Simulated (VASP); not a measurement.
# Pt (Fm-3m) in VASP: single point with PBEsol

Aim: the single point of Pt with PBEsol.

Everything below comes from runs of VASP 6.6.1. Logs are shortened: lines on timing, memory, paths and dates and some standing lists are left out, and cuts for length are marked.

### Step 1. The cell of the first run

Symmetry: Fm-3m, No. 225, cubic system. The conventional cell has a = 3.922 Å, b = 3.922 Å, c = 3.922 Å, α = 90.00°, β = 90.00°, γ = 90.00°. Within 3.7 Å of Pt (site symmetry m-3m) lie 12 Pt at 2.77 Å.

### Step 2. Single point, PBEsol

INCAR reads:

```
PREC     = Accurate       # precision mode
ENCUT    = 500            # plane-wave cutoff, eV
EDIFF    = 1E-6           # SCF threshold, eV
ISMEAR   = -1             # smearing method
SIGMA    = 0.15           # smearing width, eV
LREAL    = False          # projectors in reciprocal space
LASPH    = True           # aspherical terms in the spheres
NELM     = 120            # most SCF steps
ALGO     = Normal         # electronic algorithm
ISIF     = 2              # what is computed and relaxed
LWAVE    = False          # write WAVECAR
LCHARG   = False          # write CHGCAR
GGA      = PS             # functional
NBANDS   = 11             # bands
GGA_COMPAT= False
```

KPOINTS reads:

```
Automatic mesh
0
Gamma
  20 20 20
```

POSCAR reads:

```
Pt
1.0
    0.0000000000      1.9609000046      1.9609000046
    1.9609000046      0.0000000000      1.9609000046
    1.9609000046      1.9609000046      0.0000000000
Pt
1
Direct
    0.0000000000      0.0000000000      0.0000000000
```

Potentials or basis: VASP PAW PBE potentials, release 64 (Pt).

Launch:

```console
cat potpaw_PBE.64/Pt/POTCAR > POTCAR
mpirun -np 1 vasp_std > vasp.out
```

OUTCAR:

```text
PREC = Accurate
   ENCUT = 500
   EDIFF = 1E-6
   ISMEAR = -1
   LREAL = False
   LASPH = True
   NELM = 120
   ISIF = 2
   GGA = PS

 ion  position               nearest neighbor table
   1  0.000  0.000  0.000-

  LATTYP: Found a face centered cubic cell.
 ALAT       =     3.9218000092

  Lattice vectors:

 A1 = (   0.0000000000,   1.9609000046,   1.9609000046)
 A2 = (   1.9609000046,   0.0000000000,   1.9609000046)
 A3 = (   1.9609000046,   1.9609000046,   0.0000000000)

Analysis of symmetry for initial positions (statically):
=====================================================================
 Subroutine PRICEL returns:
 Original cell was already a primitive cell.

 Routine SETGRP: Setting up the symmetry group for a
 face centered cubic supercell.

 Subroutine GETGRP returns: Found 48 space group operations
 (whereof 48 operations were pure point group operations)
 out of a pool of 48 trial point group operations.

The static configuration has the point symmetry O_h .

Analysis of symmetry for dynamics (positions and initial velocities):
=====================================================================
 Subroutine PRICEL returns:
 Original cell was already a primitive cell.

 Routine SETGRP: Setting up the symmetry group for a
 face centered cubic supercell.

 Subroutine GETGRP returns: Found 48 space group operations
 (whereof 48 operations were pure point group operations)
 out of a pool of 48 trial point group operations.

The dynamic configuration has the point symmetry O_h .

 Subroutine INISYM returns: Found 48 space group operations
 (whereof 48 operations are pure point group operations),
 and found     1 'primitive' translations

----------------------------------------------------------------------------------------

                                     Primitive cell

  volume of cell :      15.0798

  direct lattice vectors                    reciprocal lattice vectors
     0.000000000  1.960900005  1.960900005    -0.254984955  0.254984955  0.254984955
     1.960900005  0.000000000  1.960900005     0.254984955 -0.254984955  0.254984955
     1.960900005  1.960900005  0.000000000     0.254984955  0.254984955 -0.254984955

  length of vectors
     2.773131381  2.773131381  2.773131381     0.441646898  0.441646898  0.441646898

  position of ions in fractional coordinates (direct lattice)
     0.000000000  0.000000000  0.000000000

  ion indices of the primitive-cell ions
   primitive index   ion index
                 1           1

----------------------------------------------------------------------------------------

 KPOINTS: Automatic mesh

Automatic generation of k-mesh.
 Grid dimensions read from file:
 generate k-points for:   20   20   20

 Generating k-lattice:

  Cartesian coordinates                     Fractional coordinates (reciprocal lattice)
    -0.012749248  0.012749248  0.012749248     0.050000000  0.000000000  0.000000000
     0.012749248 -0.012749248  0.012749248     0.000000000  0.050000000  0.000000000
     0.012749248  0.012749248 -0.012749248     0.000000000  0.000000000  0.050000000

  Length of vectors
     0.022082345  0.022082345  0.022082345

  Shift w.r.t. Gamma in fractional coordinates (k-lattice)
     0.000000000  0.000000000  0.000000000

 Subroutine IBZKPT returns following result:
 ===========================================

 Found    256 irreducible k-points:

 Following reciprocal coordinates:
            Coordinates               Weight
  0.000000  0.000000  0.000000      1.000000
  0.050000  0.000000  0.000000      8.000000
  0.100000  0.000000  0.000000      8.000000
  0.150000  0.000000  0.000000      8.000000
  0.200000  0.000000  0.000000      8.000000
  0.250000  0.000000  0.000000      8.000000
[... 16 lines left out ...]
 -0.400000  0.050000  0.000000     24.000000
 -0.350000  0.050000  0.000000     24.000000
 [... further k-points ...]
   k-points           NKPTS =    256   k-points in BZ     NKDIM =    256   number of bands    NBANDS=     11
   number of dos      NEDOS =    301   number of ions     NIONS =      1
   total plane-waves  NPLWV =   8000
   dimension x,y,z NGX =    20 NGY =   20 NGZ =   20
   dimension x,y,z NGXF=    40 NGYF=   40 NGZF=   40
   ions per type =               1
   NGX,Y,Z   is equivalent  to a cutoff of  11.99, 11.99, 11.99 a.u.
   NGXF,Y,Z  is equivalent  to a cutoff of  23.98, 23.98, 23.98 a.u.
 SYSTEM =  unknown system
   PREC   = accura    normal or accurate (medium, high low for compatibility)
   ISTART =      0    job   : 0-new  1-cont  2-samecut
   ICHARG =      2    charge: 1-file 2-atom 10-const
   ISPIN  =      1    spin polarized calculation?
   LNONCOLLINEAR =      F non collinear calculations
   LSORBIT =      F    spin-orbit coupling
   LASPH  =      T    aspherical Exc in radial PAW
   ENCUT  =  500.0 eV  36.75 Ry    6.06 a.u.   5.06  5.06  5.06*2*pi/ulx,y,z
   NELM   =    120;   NELMIN=  2; NELMDL= -5     # of ELM steps
   EDIFF  = 0.1E-05   stopping-criterion for ELM
   LREAL  =      F    real-space projection
   EDIFFG = 0.1E-04   stopping-criterion for IOM
   NSW    =      0    number of steps for IOM
   IBRION =     -1    ionic relax: 0-MD 1-quasi-New 2-CG
   NFREE  =      0    steps in history (QN), initial steepest desc. (CG)
   ISIF   =      2    stress and relaxation
   ISYM   =      2    0-nonsym 1-usesym 2-fastsym
   POTIM  = 0.5000    time-step for ionic-motion
   TEBEG  =    0.0;   TEEND  =   0.0 temperature during run
   PSTRESS=    0.0 pullay stress
   NELECT =      10.0000    total number of electrons
   NUPDOWN=      -1.0000    fix difference up-down
   EMIN   =  10.00;   EMAX   =-10.00  energy-range for DOS
   EFERMI =   0.00;   METHOD = LEGACY
   ISMEAR =    -1;   SIGMA  =   0.15  broadening in eV -4-tet -1-fermi 0-gaus
   EFERMI_NEDOS =   21; number of points for ismear=-14 and -15
   IALGO  =     38    algorithm
   IMIX   =      4    mixing-type and parameters
     AMIX     =   0.40;   BMIX     =  1.00
     AMIX_MAG =   1.60;   BMIX_MAG =  1.00
  volume/ion in A,a.u.               =      15.08       101.76
  Fermi-wavevector in a.u.,A,eV,Ry     =   1.427609  2.697790 27.729605  2.038068
  Thomas-Fermi vector in A             =   2.547760
   LORBIT       =      0    0 simple, 1 ext, 2 COOP (PROOUT), +10 PAW based schemes
   GGA     = PS    functional components
   LHFCALC =     F    Hartree Fock is set to
   AEXX    =    0.0000 exact exchange contribution
   IVDW    =     0    specifies the selected vdW correction
   LEPSILON=     F    determine dielectric tensor
   LRPA    =     F    only Hartree local field effects (RPA)
 non-spin polarized calculation
  energy-cutoff  :      500.00
  volume of cell :       15.08
 maximum number of plane-waves:       392
   NGX = 11   NGY = 11   NGZ = 11

 number of electron      10.0000001 magnetization

 Free energy of the ion-electron system (eV)
  ---------------------------------------------------
  ext. energy  EPLUGINS =         0.00000000
  ---------------------------------------------------
  free energy    TOTEN  =        -7.02457042 eV

  energy without entropy =       -6.91505792  energy(sigma->0) =       -6.96981417

 E-fermi :  11.1245     XC(G=0): -13.6285

 val. band max:       11.1191969883   @ k =  -0.4500   0.2500   0.0500
 cond. band min:      11.1307089451   @ k =   0.4500   0.1000   0.0000
 fundamental gap:      0.0115119567
 Fermi energy:        11.1245138448

 k-point     1 :       0.0000    0.0000    0.0000
  band No.  band energies     occupation
      1       0.8011      2.00000
      2       7.2956      2.00000
      3       7.2956      2.00000
      4       7.2956      2.00000
      5       9.4723      1.99997
      6       9.4723      1.99997
      7      25.7234      0.00000
      8      30.6781      0.00000
      9      30.6781      0.00000
     10      30.6781      0.00000
     11      35.9759      0.00000

 k-point     2 :       0.0500    0.0000    0.0000
  band No.  band energies     occupation
      1       0.9021      2.00000
      2       7.2494      2.00000
      3       7.3363      2.00000
      4       7.3363      2.00000
      5       9.4489      1.99997
      6       9.4489      1.99997
      7      25.8823      0.00000
      8      30.1190      0.00000
      9      30.8337      0.00000
     10      30.8337      0.00000
     11      36.5965      0.00000

 k-point     3 :       0.1000    0.0000    0.0000
  band No.  band energies     occupation
      1       1.1980      2.00000
      2       7.1269      2.00000
      3       7.4463      2.00000
      4       7.4463      2.00000
      5       9.3946      1.99998
      6       9.3946      1.99998
      7      26.3242      0.00000
      8      28.9006      0.00000
      9      31.2887      0.00000
     10      31.2887      0.00000
     11      37.5743      0.00000

 k-point     4 :       0.1500    0.0000    0.0000
  band No.  band energies     occupation
      1       1.6644      2.00000
      2       6.9746      2.00000
      3       7.5842      2.00000
      4       7.5842      2.00000
      5       9.3594      1.99998
      6       9.3594      1.99998
      7      26.9252      0.00000
      8      27.4842      0.00000
      9      32.0066      0.00000
     10      32.0066      0.00000
     11      36.5356      0.00000
[... 239 lines left out ...]
 k-point    22 :      -0.4500    0.0500    0.0000
  band No.  band energies     occupation
      1       3.8110      2.00000
      2       7.1866      2.00000
      3       7.3067      2.00000
      4       9.7713      1.99976
      5      11.0244      1.32180
      6      11.7897      0.02344
      7      17.1686      0.00000
      8      25.4690      0.00000
      9      29.6972      0.00000
     10      30.2342      0.00000
     11      38.9968      0.00000

 k-point    23 :      -0.4000    0.0500    0.0000
  band No.  band energies     occupation
      1       3.8039      2.00000
      2       7.2594      2.00000
      3       7.3605      2.00000
      4       9.1103      2.00000
      5      10.7280      1.86719
      6      11.4065      0.26481
      7      18.4349      0.00000
      8      25.7240      0.00000
      9      29.9722      0.00000
     10      31.0158      0.00000
     11      37.9144      0.00000

 k-point    24 :      -0.3500    0.0500    0.0000
  band No.  band energies     occupation
      1       3.7434      2.00000
      2       7.3723      2.00000
      3       7.4611      2.00000
      4       8.1908      2.00000
      5      10.3185      1.99077
      6      10.9714      1.47026
      7      20.1687      0.00000
      8      26.1894      0.00000
      9      30.6131      0.00000
     10      32.2008      0.00000
     11      36.4393      0.00000

 [... further k-points ...]

------------------------ aborting loop because EDIFF is reached ----------------------------------------

  FORCE on cell =-STRESS in cart. coord.  units (eV):
  Direction    XX          YY          ZZ          XY          YZ          ZX
  --------------------------------------------------------------------------------------
  -------------------------------------------------------------------------------------
  Total       -0.0388930     -0.0388930     -0.0388930      0.0000000      0.0000000     -0.0000000
  in kB       -4.1322438     -4.1322438     -4.1322438      0.0000000      0.0000000     -0.0000000
  external PRESSURE =      -4.1322438 kB  Pullay stress =       0.0000000 kB

 VOLUME and BASIS-vectors are now :
 -----------------------------------------------------------------------------
  energy-cutoff  :      500.00
  volume of cell :       15.08
      direct lattice vectors                 reciprocal lattice vectors
     0.000000000  1.960900005  1.960900005    -0.254984955  0.254984955  0.254984955
     1.960900005  0.000000000  1.960900005     0.254984955 -0.254984955  0.254984955
     1.960900005  1.960900005  0.000000000     0.254984955  0.254984955 -0.254984955

 POSITION                                       TOTAL-FORCE (eV/Angst)
 -----------------------------------------------------------------------------------
      0.00000      0.00000      0.00000         0.000000      0.000000      0.000000
 -----------------------------------------------------------------------------------
    total drift:                                0.000000     -0.000000     -0.000000

  FREE ENERGIE OF THE ION-ELECTRON SYSTEM (eV)
  ---------------------------------------------------
  free  energy   TOTEN  =        -7.0245704233 eV

  energy  without entropy=       -6.9150579221  energy(sigma->0) =       -6.96981417
```

Run time: 25 s. Hardware: 1 thread of Intel Xeon 8481C, shared host; peak memory 0.16 GiB.

What came out:

- Free energy: -7.0246 eV
- Pressure: -0.4 GPa
- Band gap on the k mesh: zero (bands 5 and 6 overlap by 2.24 eV)

Caveat: the PAW data sets were made with another functional, which shifts forces and pressure a little; spin-orbit coupling is left out, which moves the levels of the heavy elements.
